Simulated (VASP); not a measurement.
# Nd2Y2Cl (P-3m1) in VASP: further runs, part 2 of 2

VASP 6.6.1. Earlier steps stand in the parts before.

## 4. Single point, PBE

This run uses another cell than the first one, of 30.00 Å³/atom.

Input file INCAR:

```
PREC = Accurate
ENCUT = 500
EDIFF = 1E-6
ISMEAR = 0
SIGMA = 0.1
LREAL = F
LASPH = T
NELM = 200
ALGO = Normal
ISIF = 2
LWAVE = F
LCHARG = F
GGA = PE
NBANDS = 34
GGA_COMPAT = F
LMAXMIX = 6
```

Input file KPOINTS:

```
Automatic mesh
0
Gamma
  6 6 2
```

Input file POSCAR:

```
Nd2Y2Cl
1.0
    3.9026631619      0.0000000000      0.0000000000
   -1.9513315810      3.3798054406      0.0000000000
    0.0000000000      0.0000000000     11.3704733045
Nd Y Cl
2 2 1
Direct
    0.3333333333      0.6666666667      0.8394395930
    0.6666666667      0.3333333333      0.1605604070
    0.3333333333      0.6666666667      0.3891867909
    0.6666666667      0.3333333333      0.6108132091
    0.0000000000      0.0000000000      0.0000000000
```

Potentials or basis: VASP PAW PBE potentials, release 64 (Nd_3, Y_sv, Cl), 4f in core.

Started as:

```
$ cat potpaw_PBE.64/Nd_3/POTCAR potpaw_PBE.64/Y_sv/POTCAR potpaw_PBE.64/Cl/POTCAR > POTCAR
$ mpirun -np 1 vasp_std > vasp.out
```

OUTCAR:

```text
PREC = Accurate
   ENCUT = 500
   EDIFF = 1E-6
   ISMEAR = 0
   LREAL = F
   LASPH = T
   NELM = 200
   ISIF = 2
   GGA = PE

 ion  position               nearest neighbor table
   1  0.333  0.667  0.839-   5 2.90   5 2.90   5 2.90   4 3.44   4 3.44   4 3.44
   2  0.667  0.333  0.161-   5 2.90   5 2.90   5 2.90   3 3.44   3 3.44   3 3.44
   3  0.333  0.667  0.389-   4 3.38   4 3.38   4 3.38   2 3.44   2 3.44   2 3.44
   4  0.667  0.333  0.611-   3 3.38   3 3.38   3 3.38   1 3.44   1 3.44   1 3.44
   5  0.000  0.000  0.000-   1 2.90   2 2.90   2 2.90   1 2.90   2 2.90   1 2.90

  LATTYP: Found a hexagonal cell.
 ALAT       =     3.9026631619
 C/A-ratio  =     2.9135164458

  Lattice vectors:

 A1 = (   3.9026631619,   0.0000000000,   0.0000000000)
 A2 = (  -1.9513315810,   3.3798054406,   0.0000000000)
 A3 = (   0.0000000000,   0.0000000000,  11.3704733045)

Analysis of symmetry for initial positions (statically):
=====================================================================
 Subroutine PRICEL returns:
 Original cell was already a primitive cell.

 Routine SETGRP: Setting up the symmetry group for a
 hexagonal supercell.

 Subroutine GETGRP returns: Found 12 space group operations
 (whereof 12 operations were pure point group operations)
 out of a pool of 24 trial point group operations.

The static configuration has the point symmetry D_3d.

Analysis of symmetry for dynamics (positions and initial velocities):
=====================================================================
 Subroutine PRICEL returns:
 Original cell was already a primitive cell.

 Routine SETGRP: Setting up the symmetry group for a
 hexagonal supercell.

 Subroutine GETGRP returns: Found 12 space group operations
 (whereof 12 operations were pure point group operations)
 out of a pool of 24 trial point group operations.

The dynamic configuration has the point symmetry D_3d.

 Subroutine INISYM returns: Found 12 space group operations
 (whereof 12 operations are pure point group operations),
 and found     1 'primitive' translations

----------------------------------------------------------------------------------------

                                     Primitive cell

  volume of cell :     149.9793

  direct lattice vectors                    reciprocal lattice vectors
     3.902663162  0.000000000  0.000000000     0.256235283  0.147937510  0.000000000
    -1.951331581  3.379805441  0.000000000     0.000000000  0.295875019  0.000000000
     0.000000000  0.000000000 11.370473305     0.000000000  0.000000000  0.087947087

  length of vectors
     3.902663162  3.902663162 11.370473305     0.295875019  0.295875019  0.087947087

  position of ions in fractional coordinates (direct lattice)
     0.333333333  0.666666667  0.839439593
     0.666666667  0.333333333  0.160560407
     0.333333333  0.666666667  0.389186791
     0.666666667  0.333333333  0.610813209
     0.000000000  0.000000000  0.000000000

  ion indices of the primitive-cell ions
   primitive index   ion index
                 1           1
                 2           2
                 3           3
                 4           4
[... 30 lines left out ...]
  0.000000  0.000000  0.000000      1.000000
  0.166667 -0.000000  0.000000      6.000000
  0.333333  0.000000  0.000000      6.000000
  0.500000 -0.000000  0.000000      3.000000
  0.166667  0.166667  0.000000      6.000000
  0.333333  0.166667  0.000000     12.000000
  0.333333  0.333333  0.000000      2.000000
  0.000000  0.000000  0.500000      1.000000
  0.166667 -0.000000  0.500000      6.000000
  0.333333  0.000000  0.500000      6.000000
  0.500000 -0.000000  0.500000      3.000000
  0.166667  0.166667  0.500000      6.000000
  0.333333  0.166667  0.500000     12.000000
  0.333333  0.333333  0.500000      2.000000
   k-points           NKPTS =     14   k-points in BZ     NKDIM =     14   number of bands    NBANDS=     34
   number of dos      NEDOS =    301   number of ions     NIONS =      5
   total plane-waves  NPLWV =  65856
   dimension x,y,z NGX =    28 NGY =   28 NGZ =   84
   dimension x,y,z NGXF=    56 NGYF=   56 NGZF=  168
   ions per type =               2   2   1
   NGX,Y,Z   is equivalent  to a cutoff of  11.93, 11.93, 12.28 a.u.
   NGXF,Y,Z  is equivalent  to a cutoff of  23.85, 23.85, 24.56 a.u.
 SYSTEM =  unknown system
   PREC   = accura    normal or accurate (medium, high low for compatibility)
   ISTART =      0    job   : 0-new  1-cont  2-samecut
   ICHARG =      2    charge: 1-file 2-atom 10-const
   ISPIN  =      1    spin polarized calculation?
   LNONCOLLINEAR =      F non collinear calculations
   LSORBIT =      F    spin-orbit coupling
   LASPH  =      T    aspherical Exc in radial PAW
   ENCUT  =  500.0 eV  36.75 Ry    6.06 a.u.   7.12  7.12 20.73*2*pi/ulx,y,z
   NELM   =    200;   NELMIN=  2; NELMDL= -5     # of ELM steps
   EDIFF  = 0.1E-05   stopping-criterion for ELM
   LREAL  =      F    real-space projection
   EDIFFG = 0.1E-04   stopping-criterion for IOM
   NSW    =      0    number of steps for IOM
   IBRION =     -1    ionic relax: 0-MD 1-quasi-New 2-CG
   NFREE  =      0    steps in history (QN), initial steepest desc. (CG)
   ISIF   =      2    stress and relaxation
   ISYM   =      2    0-nonsym 1-usesym 2-fastsym
   POTIM  = 0.5000    time-step for ionic-motion
   TEBEG  =    0.0;   TEEND  =   0.0 temperature during run
   PSTRESS=    0.0 pullay stress
   NELECT =      51.0000    total number of electrons
   NUPDOWN=      -1.0000    fix difference up-down
   EMIN   =  10.00;   EMAX   =-10.00  energy-range for DOS
   EFERMI =   0.00;   METHOD = LEGACY
   ISMEAR =     0;   SIGMA  =   0.10  broadening in eV -4-tet -1-fermi 0-gaus
   EFERMI_NEDOS =   21; number of points for ismear=-14 and -15
   IALGO  =     38    algorithm
   IMIX   =      4    mixing-type and parameters
     AMIX     =   0.40;   BMIX     =  1.00
     AMIX_MAG =   1.60;   BMIX_MAG =  1.00
  volume/ion in A,a.u.               =      30.00       202.42
  Fermi-wavevector in a.u.,A,eV,Ry     =   1.142671  2.159335 17.765079  1.305696
  Thomas-Fermi vector in A             =   2.279368
   LORBIT       =      0    0 simple, 1 ext, 2 COOP (PROOUT), +10 PAW based schemes
   GGA     = PE    functional components
   LHFCALC =     F    Hartree Fock is set to
   AEXX    =    0.0000 exact exchange contribution
   IVDW    =     0    specifies the selected vdW correction
   LEPSILON=     F    determine dielectric tensor
   LRPA    =     F    only Hartree local field effects (RPA)
 non-spin polarized calculation
 Gauss-broadening in eV      SIGMA  =   0.10
  energy-cutoff  :      500.00
  volume of cell :      149.98
 maximum number of plane-waves:      3849
   NGX = 15   NGY = 15   NGZ = 41

 number of electron      51.0000003 magnetization

 Free energy of the ion-electron system (eV)
  ---------------------------------------------------
  ext. energy  EPLUGINS =         0.00000000
  ---------------------------------------------------
  free energy    TOTEN  =       -26.41436633 eV

  energy without entropy =      -26.37502150  energy(sigma->0) =      -26.39469391

 E-fermi :   4.0107     XC(G=0):  -9.7002

 val. band max:        4.0090732391   @ k =   0.1667   0.1667   0.5000
 cond. band min:       4.0319342749   @ k =   0.3333   0.1667   0.0000
 fundamental gap:      0.0228610358
 Fermi energy:         4.0106759979

 k-point     1 :       0.0000    0.0000    0.0000
  band No.  band energies     occupation
      1     -38.6427      2.00000
      2     -38.5769      2.00000
      3     -34.2554      2.00000
      4     -34.2427      2.00000
      5     -18.8675      2.00000
      6     -18.5373      2.00000
[... 507 lines left out ...]
     33       6.8483      0.00000
     34       7.1444      0.00000

------------------------ aborting loop because EDIFF is reached ----------------------------------------

  FORCE on cell =-STRESS in cart. coord.  units (eV):
  Direction    XX          YY          ZZ          XY          YZ          ZX
  --------------------------------------------------------------------------------------
  -------------------------------------------------------------------------------------
  Total        0.0324551      0.0324551      5.3455661     -0.0000000      0.0000000      0.0000000
  in kB        0.3467070      0.3467070     57.1048472     -0.0000000      0.0000000      0.0000000
  external PRESSURE =      19.2660871 kB  Pullay stress =       0.0000000 kB

 VOLUME and BASIS-vectors are now :
 -----------------------------------------------------------------------------
  energy-cutoff  :      500.00
  volume of cell :      149.98
      direct lattice vectors                 reciprocal lattice vectors
     3.902663162  0.000000000  0.000000000     0.256235283  0.147937510  0.000000000
    -1.951331581  3.379805441  0.000000000     0.000000000  0.295875019  0.000000000
     0.000000000  0.000000000 11.370473305     0.000000000  0.000000000  0.087947087

 POSITION                                       TOTAL-FORCE (eV/Angst)
 -----------------------------------------------------------------------------------
     -0.00000      2.25320      9.54483        -0.000000     -0.000000     -0.100856
      1.95133      1.12660      1.82565        -0.000000      0.000000      0.100856
     -0.00000      2.25320      4.42524        -0.000000      0.000000      0.124742
      1.95133      1.12660      6.94524         0.000000      0.000000     -0.124742
      0.00000      0.00000      0.00000         0.000000      0.000000      0.000000
 -----------------------------------------------------------------------------------
    total drift:                                0.000000     -0.000000     -0.000000

  FREE ENERGIE OF THE ION-ELECTRON SYSTEM (eV)
  ---------------------------------------------------
  free  energy   TOTEN  =       -26.4143663279 eV

  energy  without entropy=      -26.3750214982  energy(sigma->0) =      -26.39469391
```

It took 38 s on 1 thread of Intel Xeon 6975P-C (Granite Rapids), shared host; peak memory 0.28 GiB.

Results:

- Free energy: -26.4144 eV
- Pressure: 1.9 GPa
- Largest force: 0.125 eV/Å
- Band gap on the k mesh: zero (an odd number of electrons rules out a gap without spin polarisation)

Forces in eV/Å, atoms in the order of the input:
```
Nd   0.000  0.000 -0.101
Nd   0.000  0.000  0.101
Y    0.000  0.000  0.125
Y    0.000  0.000 -0.125
Cl   0.000  0.000  0.000
```

Levels at points of the mesh, in eV from the Fermi level:
| k point | band 22 | band 23 | band 24 | band 25 | band 26 | band 27 | band 28 | band 29 |
| --- | --- | --- | --- | --- | --- | --- | --- | --- |
| (0.00, 0.00, 0.00) | -2.15 | -1.63 | -0.86 | 0.31 | 0.58 | 0.58 | 1.17 | 1.17 |
| (0.50, 0.00, 0.00) | -1.59 | -1.22 | -0.45 | -0.38 | 0.10 | 0.23 | 0.57 | 1.15 |
| (0.00, 0.00, 0.50) | -2.56 | -1.57 | -0.64 | 0.51 | 0.74 | 0.74 | 0.88 | 0.88 |
| (0.50, 0.00, 0.50) | -1.43 | -1.23 | -0.74 | -0.27 | -0.13 | 0.41 | 0.93 | 1.03 |

Caveat: spin-orbit coupling is left out, which moves the levels of the heavy elements; the 4f electrons are frozen in the core, so they carry no moment and show no levels; an odd number of electrons without spin polarisation forces a metal; a magnetic or distorted state may lie lower; the run has no spin polarisation. With open d or f shells a metallic result of PBE can be an artefact of self-interaction; +U or a hybrid may open a gap.

## 5. Single point, PBE

This run uses another cell than the first one, of 31.07 Å³/atom.

Input file INCAR:

```
SYSTEM = Nd2Y2Cl
ALGO     = Normal         ! electronic algorithm
EDIFF    = 1E-6           ! SCF threshold, eV
ENCUT    = 500            ! plane-wave cutoff, eV
GGA      = PE             ! functional
GGA_COMPAT= .False.      
ISIF     = 2              ! what is computed and relaxed
ISMEAR   = 0              ! smearing method
LASPH    = .True.         ! aspherical terms in the spheres
LCHARG   = .False.        ! write CHGCAR
LMAXMIX  = 6              ! l up to which the mixer works
LREAL    = .False.        ! projectors in reciprocal space
LWAVE    = .False.        ! write WAVECAR
NBANDS   = 34             ! bands
NELM     = 200            ! most SCF steps
PREC     = Accurate       ! precision mode
SIGMA    = 0.1            ! smearing width, eV
```

Input file KPOINTS:

```
k-points
0
Gamma
  6 6 2
  0 0 0
```

Input file POSCAR:

```
Nd2Y2Cl
1.0
    3.7376160192      0.0000000000      0.0000000000
   -1.8688080096      3.2368704222      0.0000000000
    0.0000000000      0.0000000000     12.8400682569
Nd Y Cl
2 2 1
Direct
    0.3333333333      0.6666666667      0.3274882755
    0.6666666667      0.3333333333      0.6725117245
    0.3333333333      0.6666666667      0.8902815608
    0.6666666667      0.3333333333      0.1097184392
    0.0000000000      0.0000000000      0.5000000000
```

Started as:

```
$ cat potpaw_PBE.64/Nd_3/POTCAR potpaw_PBE.64/Y_sv/POTCAR potpaw_PBE.64/Cl/POTCAR > POTCAR
$ mpirun -np 1 vasp_std > vasp.out
```

Run time: 45 s. Hardware: 1 thread of Intel Xeon 6975P-C (Granite Rapids), shared host; peak memory 0.3 GiB.

Results (log left out):

```
Free energy            : -26.8412 eV
Pressure               : 0.2 GPa
Largest force          : 0.083 eV/Å
Band gap on the k mesh : zero (an odd number of electrons rules out a gap without spin polarisation)
```

Forces in eV/Å, atoms in the order of the input:
```
Nd   0.000  0.000  0.029
Nd   0.000  0.000 -0.029
Y    0.000  0.000  0.083
Y    0.000  0.000 -0.083
Cl   0.000  0.000  0.000
```

Stress tensor (GPa, compression positive):
```
-0.09  0.00  0.00
 0.00 -0.09  0.00
 0.00  0.00  0.71
```

Levels at points of the mesh, in eV from the Fermi level:
```csv
k point,band 22,band 23,band 24,band 25,band 26,band 27,band 28,band 29
"(0.00, 0.00, 0.00)",-2.58,-2.17,-1.41,0.47,1.05,1.05,1.26,1.48
"(0.50, 0.00, 0.00)",-1.63,-1.35,-0.93,-0.56,-0.12,-0.02,0.67,1.36
"(0.00, 0.00, 0.50)",-2.97,-1.88,-1.41,0.75,0.87,1.13,1.13,1.37
"(0.50, 0.00, 0.50)",-1.51,-1.30,-1.14,-0.29,-0.24,0.03,0.72,1.22
```

Caveat: spin-orbit coupling is left out, which moves the levels of the heavy elements; the 4f electrons are frozen in the core, so they carry no moment and show no levels; an odd number of electrons without spin polarisation forces a metal; a magnetic or distorted state may lie lower; the run has no spin polarisation. With open d or f shells a metallic result of PBE can be an artefact of self-interaction; +U or a hybrid may open a gap.

## 6. Single point, PBE

This run uses another cell than the first one, of 31.20 Å³/atom.

Input file INCAR:

```
SYSTEM = Nd2Y2Cl
  ALGO = Normal
  EDIFF = 1E-6
  ENCUT = 500
  GGA = PE
  GGA_COMPAT = .False.
  ISIF = 2
  ISMEAR = 0
  LASPH = .True.
  LCHARG = .False.
  LMAXMIX = 6
  LREAL = .False.
  LWAVE = .False.
  NBANDS = 34
  NELM = 200
  PREC = Accurate
  SIGMA = 0.1
```

KPOINTS is that of step 5.

Input file POSCAR:

```
Nd2Y2Cl
1.0
    3.7246458512      0.0000000000      0.0000000000
   -1.8623229256      3.2256379272      0.0000000000
    0.0000000000      0.0000000000     12.9835326595
Nd Y Cl
2 2 1
Direct
    0.3333333333      0.6666666667      0.8269223756
    0.6666666667      0.3333333333      0.1730776244
    0.3333333333      0.6666666667      0.3910479627
    0.6666666667      0.3333333333      0.6089520373
    0.0000000000      0.0000000000      0.0000000000
```

Potentials or basis: VASP PAW PBE potentials, release 64 (Nd_3, Y_sv, Cl), 4f in core.

Started as:

```
$ cat potpaw_PBE.64/Nd_3/POTCAR potpaw_PBE.64/Y_sv/POTCAR potpaw_PBE.64/Cl/POTCAR > POTCAR
$ mpirun -np 1 vasp_std > vasp.out
```

Wall time 47 s (1 thread of Intel Xeon 6975P-C (Granite Rapids), shared host); peak memory 0.29 GiB.

It converged, with:

* Free energy: -26.8466 eV
* Pressure: 0.0 GPa
* Largest force: 0.020 eV/Å
* Band gap on the k mesh: zero (an odd number of electrons rules out a gap without spin polarisation)

Forces on the atoms (eV/Å):
```
Nd   0.000  0.000  0.019
Nd   0.000  0.000 -0.019
Y    0.000  0.000  0.020
Y    0.000  0.000 -0.020
Cl   0.000  0.000  0.000
```

Stress tensor (GPa, compression positive):
```
-0.05  0.00  0.00
 0.00 -0.05  0.00
 0.00  0.00  0.05
```

Levels at points of the mesh, in eV from the Fermi level:
```csv
k point,band 22,band 23,band 24,band 25,band 26,band 27,band 28,band 29
"(0.00, 0.00, 0.00)",-2.61,-2.20,-1.44,0.46,1.09,1.09,1.17,1.50
"(0.50, 0.00, 0.00)",-1.63,-1.36,-0.96,-0.58,-0.13,-0.04,0.67,1.31
"(0.00, 0.00, 0.50)",-3.00,-1.90,-1.46,0.75,0.81,1.17,1.17,1.39
"(0.50, 0.00, 0.50)",-1.52,-1.31,-1.16,-0.31,-0.25,0.00,0.70,1.18
```

Caveat: spin-orbit coupling is left out, which moves the levels of the heavy elements; the 4f electrons are frozen in the core, so they carry no moment and show no levels; an odd number of electrons without spin polarisation forces a metal; a magnetic or distorted state may lie lower; the run has no spin polarisation. Spin polarisation is off, so any magnetic state and its effect on volume and gap are missing.

## 7. Summary

| cell | k mesh | smearing | gap on the mesh (eV) | pressure (GPa) | largest force (eV/Å) |
| --- | --- | --- | --- | --- | --- |
| a = 3.749, b = 3.749, c = 13.169 Å, angles 90.0, 90.0, 120.0°, 5 atoms, atomic positions A | 12 × 12 × 4 | gaussian 0.1 eV | none | -1.0 | 0.03 |
| a = 3.738, b = 3.738, c = 12.840 Å, angles 90.0, 90.0, 120.0°, 5 atoms, atomic positions A | 5 × 5 × 2 | gaussian 0.2 eV | none | 0.3 | 0.08 |
| a = 3.903, b = 3.903, c = 11.370 Å, angles 90.0, 90.0, 120.0°, 5 atoms, atomic positions B | 6 × 6 × 2 | gaussian 0.1 eV | none | 1.9 | 0.12 |
| a = 3.738, b = 3.738, c = 12.840 Å, angles 90.0, 90.0, 120.0°, 5 atoms, atomic positions A | 6 × 6 × 2 | gaussian 0.1 eV | none | 0.2 | 0.08 |
| a = 3.725, b = 3.725, c = 12.984 Å, angles 90.0, 90.0, 120.0°, 5 atoms, atomic positions A | 6 × 6 × 2 | gaussian 0.1 eV | none | 0.0 | 0.02 |

Alike in all rows: task single point; level PBE; potentials or basis VASP PAW PBE potentials, release 64 (Nd_3, Y_sv, Cl), 4f in core; no spin polarisation; cutoff (eV) 500.

Caveats: some runs use coarse meshes; spin-orbit coupling is left out, which moves the levels of the heavy elements; the 4f electrons are frozen in the core, so they carry no moment and show no levels; an odd number of electrons without spin polarisation forces a metal; a magnetic or distorted state may lie lower; the run has no spin polarisation.

Total energies depend on the potentials used, so only differences within one code and one set of settings carry meaning.
